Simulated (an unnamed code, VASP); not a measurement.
# Ba2CaVC6N6 in VASP and in the unnamed code

```xyz
16
Lattice="0.0000 5.5872 5.5872 5.5872 0.0000 5.5872 5.5872 5.5872 0.0000" Properties=species:S:1:pos:R:3 pbc="T T T"
Ba    2.7936    2.7936    2.7936
Ba    8.3809    8.3809    8.3809
Ca    0.0000    0.0000    0.0000
V     5.5872    5.5872    5.5872
C     2.4471    5.5872    5.5872
C     5.5872    2.4471    5.5872
C     5.5872    5.5872    2.4471
C     8.7273    5.5872    5.5872
C     5.5872    8.7273    5.5872
C     5.5872    5.5872    8.7273
N     3.6366    5.5872    5.5872
N     5.5872    3.6366    5.5872
N     5.5872    5.5872    3.6366
N     7.5378    5.5872    5.5872
N     5.5872    7.5378    5.5872
N     5.5872    5.5872    7.5378
```

Alike in both runs: functional PBE; k mesh 4 × 4 × 4; occupations gaussian, width 0.1 eV; collinear spin.

The unnamed code relaxed the structure, and its values are those at the end. VASP's run is a single point on that final structure, the one shown.

|  | VASP | unnamed code |
| --- | --- | --- |
| version | VASP 6.6.1 | unnamed code |
| potentials or method | VASP PAW PBE potentials, release 64 (Ba_sv, Ca_sv, V_sv, C, N) | scalar-relativistic, plane waves, PAW |
| plane-wave cutoff (eV) | 520 | 420 |
| valence electrons in the cell | 97 | 97 |

```tsv
	VASP	unnamed code	unnamed code less VASP
gap on the k mesh at the Fermi level (eV)	none	none	-
pressure (GPa)	0.5	0.1	-0.38
rms of the force components (eV/Å)	0.134	0.010	-0.1232
net moment per atom (μB)	0.06	0.06	0.000
size of the moment on the site where the two differ most (μB)	0.98	0.75	-0.227
```

Site moments also hang on the region over which each program counts them. A gap of «none» marks a metal or a gap that the smearing closes. One of these differences is far larger than is usual between the two programs; its cause wasn't traced. The functional is the same, so the differences come from potentials, cutoffs and numerics.

Neither program's run includes spin-orbit coupling. Noted on VASP's run: the standard files for N, O and F lose accuracy on very short bonds.

How long it took:

|  | VASP | unnamed code |
| --- | --- | --- |
| wall time | not given | 152 s |
| run on | 1 core | 1 thread |
| processor | Intel Xeon Platinum 8259CL (Skylake/Cascade Lake) | Intel Xeon 6975P-C (Granite Rapids) |
| launch command | `mpirun -np 1 vasp_std > vasp.out` | `dft run input.yaml --threads 1 --pin off --max-ram 2560MiB --backend cpu --events-out ev --progress --plain --runs-dir out` |

Each time is that of a single run on a host shared with other jobs, which can slow it. The unnamed code's time covers its whole relaxation, of 7 steps. The unnamed code was a development build. These times show the scale of the cost.
